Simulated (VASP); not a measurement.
# GaN (R-3m) in VASP: relaxation of cell and atoms with PBE

Aim: the relaxation of cell and atoms of GaN with PBE.

Program: VASP 6.6.1. These are calculated values, not measurements. Logs are shortened: lines on timing, memory, paths and dates and some standing lists are left out, and cuts for length are marked.

## 1. The cell of the first run

Symmetry: R-3m, No. 166, trigonal system. The conventional cell has a = 3.514 Å, b = 3.514 Å, c = 13.225 Å, α = 90.00°, β = 90.00°, γ = 120.00°. Ga (site symmetry -3m) has 6 N at 3.00 Å and 6 Ga at 3.51 Å within 3.9 Å. N (site symmetry -3m) has 6 Ga at 3.00 Å and 6 N at 3.51 Å within 3.9 Å.

The cell was generated, and may not be a known phase.

## 2. Relaxation of cell and atoms, PBE, collinear spin, ferromagnetic start

File INCAR:

```
PREC     = Accurate       # precision mode
ENCUT    = 800            # plane-wave cutoff, eV
EDIFF    = 1E-7           # SCF threshold, eV
ISMEAR   = 0              # smearing method
SIGMA    = 0.1            # smearing width, eV
LREAL    = F              # projectors in reciprocal space
LASPH    = T              # aspherical terms in the spheres
NELM     = 300            # most SCF steps
ALGO     = All            # electronic algorithm
ISIF     = 3              # what is computed and relaxed
LWAVE    = F              # write WAVECAR
LCHARG   = F              # write CHGCAR
ISPIN    = 2              # spin polarisation
MAGMOM   = 0 1            # initial moments
LORBIT   = 11             # projections on sites
GGA      = PE             # functional
IBRION   = 2              # ionic algorithm
NSW      = 90             # ionic steps
EDIFFG   = -0.04          # ionic threshold
GGA_COMPAT= F            
NELMIN   = 4            
ISEARCH  = 1            
KPAR     = 4
```

File KPOINTS:

```
Automatic mesh
0
Gamma
  6 6 6
```

File POSCAR:

```
GaN
1.0
    1.7569639900      1.0143836300      4.4083751700
   -1.7569639900      1.0143836300      4.4083751700
    0.0000000000     -2.0287672600      4.4083751700
Ga N
1 1
Direct
    0.0000000000      0.0000000000      0.0000000000
    0.5000000000      0.5000000000      0.5000000000
```

Potentials or basis: VASP PAW PBE potentials, release 64 (Ga_d, N).

Command:

```
$ cat potpaw_PBE.64/Ga_d/POTCAR potpaw_PBE.64/N/POTCAR > POTCAR
$ mpirun -np 4 vasp_std > vasp.out
```

OUTCAR:

```text
PREC = Accurate
   ENCUT = 800
   EDIFF = 1E-7
   ISMEAR = 0
   LREAL = F
   LASPH = T
   NELM = 300
   ISIF = 3
   ISPIN = 2
   LORBIT = 11
   GGA = PE
   IBRION = 2
   NSW = 90
   EDIFFG = -0.04
   NELMIN = 4

 ion  position               nearest neighbor table
   1  0.000  0.000  0.000-
   2  0.500  0.500  0.500-

  LATTYP: Found a trigonal (rhomboedric) cell.
 ALAT       =     4.8528000423
 COS(alpha) =     0.7378372877

  Lattice vectors:

 A1 = (   1.7569639900,   1.0143836300,   4.4083751700)
 A2 = (  -1.7569639900,   1.0143836300,   4.4083751700)
 A3 = (   0.0000000000,  -2.0287672600,   4.4083751700)

Analysis of symmetry for initial positions (statically):
=====================================================================
 Subroutine PRICEL returns:
 Original cell was already a primitive cell.

 Routine SETGRP: Setting up the symmetry group for a
 trigonal (rhombohedral) supercell.

 Subroutine GETGRP returns: Found 12 space group operations
 (whereof 12 operations were pure point group operations)
 out of a pool of 12 trial point group operations.

The static configuration has the point symmetry D_3d.

Analysis of symmetry for dynamics (positions and initial velocities):
=====================================================================
 Subroutine PRICEL returns:
 Original cell was already a primitive cell.

 Routine SETGRP: Setting up the symmetry group for a
 trigonal (rhombohedral) supercell.

 Subroutine GETGRP returns: Found 12 space group operations
 (whereof 12 operations were pure point group operations)
 out of a pool of 12 trial point group operations.

The dynamic configuration has the point symmetry D_3d.

Analysis of structural, dynamic, and magnetic symmetry:
=====================================================================
 Subroutine PRICEL returns:
 Original cell was already a primitive cell.

 Routine SETGRP: Setting up the symmetry group for a
 trigonal (rhombohedral) supercell.

 Subroutine GETGRP returns: Found 12 space group operations
 (whereof 12 operations were pure point group operations)
 out of a pool of 12 trial point group operations.

[... 110 lines left out ...]
   PSTRESS=    0.0 pullay stress
   NELECT =      18.0000    total number of electrons
   NUPDOWN=      -1.0000    fix difference up-down
   EMIN   =  10.00;   EMAX   =-10.00  energy-range for DOS
   EFERMI =   0.00;   METHOD = LEGACY
   ISMEAR =     0;   SIGMA  =   0.10  broadening in eV -4-tet -1-fermi 0-gaus
   EFERMI_NEDOS =   21; number of points for ismear=-14 and -15
   IALGO  =     58    algorithm
   IMIX   =      4    mixing-type and parameters
     AMIX     =   0.40;   BMIX     =  1.00
     AMIX_MAG =   1.60;   BMIX_MAG =  1.00
  volume/ion in A,a.u.               =      23.57       159.06
  Fermi-wavevector in a.u.,A,eV,Ry     =   1.187683  2.244396 19.192269  1.410592
  Thomas-Fermi vector in A             =   2.323829
   LORBIT       =     11    0 simple, 1 ext, 2 COOP (PROOUT), +10 PAW based schemes
   GGA     = PE    functional components
   LHFCALC =     F    Hartree Fock is set to
   AEXX    =    0.0000 exact exchange contribution
   IVDW    =     0    specifies the selected vdW correction
   LEPSILON=     F    determine dielectric tensor
   LRPA    =     F    only Hartree local field effects (RPA)
 conjugate gradient relaxation of ions
 spin polarized calculation
 Gauss-broadening in eV      SIGMA  =   0.10
  energy-cutoff  :      800.00
  volume of cell :       47.14
 maximum number of plane-waves:      2438
 NGX is ok and might be reduce to    48

--------------------------------------- Ionic step        1  -------------------------------------------

 number of electron      18.0000001 magnetization       1.9764033

 Free energy of the ion-electron system (eV)
  ---------------------------------------------------
  ext. energy  EPLUGINS =         0.00000000
  ---------------------------------------------------
  free energy    TOTEN  =        -6.68667971 eV

  energy without entropy =       -6.68197068  energy(sigma->0) =       -6.68432520

------------------------ aborting loop because EDIFF is reached ----------------------------------------

  FORCE on cell =-STRESS in cart. coord.  units (eV):
  Direction    XX          YY          ZZ          XY          YZ          ZX
  --------------------------------------------------------------------------------------
  -------------------------------------------------------------------------------------
  Total       -1.6511266     -1.6511266     -4.2513931      0.0000000      0.0000000      0.0000000
  in kB      -56.1172109    -56.1172106   -144.4930473      0.0000000      0.0000000      0.0000000
  external PRESSURE =     -85.5758229 kB  Pullay stress =       0.0000000 kB
[... 1742 lines left out ...]
      3      16.1490      1.00000
      4      19.9334      1.00000
      5      24.1123      1.00000
      6      28.1749      1.00000
      7      31.0161      1.00000
      8      39.4979      1.00000
      9      44.6613      1.00000
     10      56.0207      0.00000
     11      64.4894      0.00000
     12      69.3434      0.00000
     13      78.6501      0.00000
     14      95.2097      0.00000

 [... further k-points ...]

[... ionic steps 4 to 10 ...]

--------------------------------------- Ionic step       11  -------------------------------------------

 number of electron      18.0000000 magnetization      -0.0000000

------------------------ aborting loop because EDIFF is reached ----------------------------------------
[... 69 lines left out ...]
--------------------------------------- Ionic step       13  -------------------------------------------

 number of electron      18.0000001 magnetization      -0.0000000

 Free energy of the ion-electron system (eV)
  ---------------------------------------------------
  ext. energy  EPLUGINS =         0.00000000
  ---------------------------------------------------
  free energy    TOTEN  =       -11.20258115 eV

  energy without entropy =      -11.20247184  energy(sigma->0) =      -11.20252649

 E-fermi :   7.7168     XC(G=0): -12.8934

 val. band max:        7.5186308516   @ k =  -0.1667   0.1667   0.0000
 cond. band min:       7.8825059616   @ k =   0.5000   0.5000  -0.0000
 fundamental gap:      0.3638751100
 Fermi energy:         7.7168244680
[... 851 lines left out ...]
  FREE ENERGIE OF THE ION-ELECTRON SYSTEM (eV)
  ---------------------------------------------------
  free  energy   TOTEN  =       -11.2025811535 eV

  energy  without entropy=      -11.2024719500  energy(sigma->0) =      -11.20252655

 reached required accuracy - stopping structural energy minimisation

 total charge

# of ion       s       p       d       tot
------------------------------------------
    1        0.710   0.706  10.174  11.589
    2        1.237   2.433   0.000   3.670
--------------------------------------------------
tot          1.947   3.139  10.174  15.259

 magnetization (x)

# of ion       s       p       d       tot
------------------------------------------
    1       -0.000  -0.000  -0.000  -0.000
    2       -0.000  -0.000   0.000  -0.000
--------------------------------------------------
tot         -0.000  -0.000  -0.000  -0.000
```

CONTCAR:

```text
GaN
   1.00000000000000
     1.5109743366342820    0.8723614385776650    2.4663148149158354
    -1.5109743366342820    0.8723614385776650    2.4663148149158354
    -0.0000000000000000   -1.7447228771553300    2.4663148149158354
  Ga              N
     1     1
Direct
     0.0000000000000000    0.0000000000000000    0.0000000000000000
     0.5000000000000000    0.5000000000000000    0.5000000000000000

  0.00000000E+00  0.00000000E+00  0.00000000E+00
  0.00000000E+00  0.00000000E+00  0.00000000E+00
```

Run time: 19 min. Hardware: 4 MPI ranks of AMD EPYC 7R13 (Zen 3), shared host; peak memory 0.71 GiB.

What came out:

```yaml
Free_energy: -11.2026 eV
Relaxed_volume: 9.75 Å³/atom
Relaxed_cell: a = 3.021 Å, b = 3.021 Å, c = 3.021 Å, α = 60.02°, β = 60.02°, γ = 60.02°
Space_group_after_relaxing_to_0.1_Å: Fm-3m (No. 225)
Pressure_after_relaxing: 0.0 GPa
Band_gap_on_the_k_mesh: 0.36 eV (least direct gap 2.34 eV)
Net_moment: 0.00 μB per cell
Valence_electrons_inside_the_program's_atomic_spheres: Ga 11.59; N 3.67
```

Final structure:
```yaml
crystal:
  lattice:
    - [1.51097, 0.87236, 2.46631]
    - [-1.51097, 0.87236, 2.46631]
    - [0.00000, -1.74472, 2.46631]
  atoms:
    - { symbol: Ga, position: [0.00000, 0.00000, 0.00000] }
    - { symbol: N, position: [0.50000, 0.50000, 0.50000] }
```

Caveat: the volume moved by over 15 % at a fixed basis, so the end points are rough; semilocal functionals underestimate gaps, and a narrow one can read as zero.
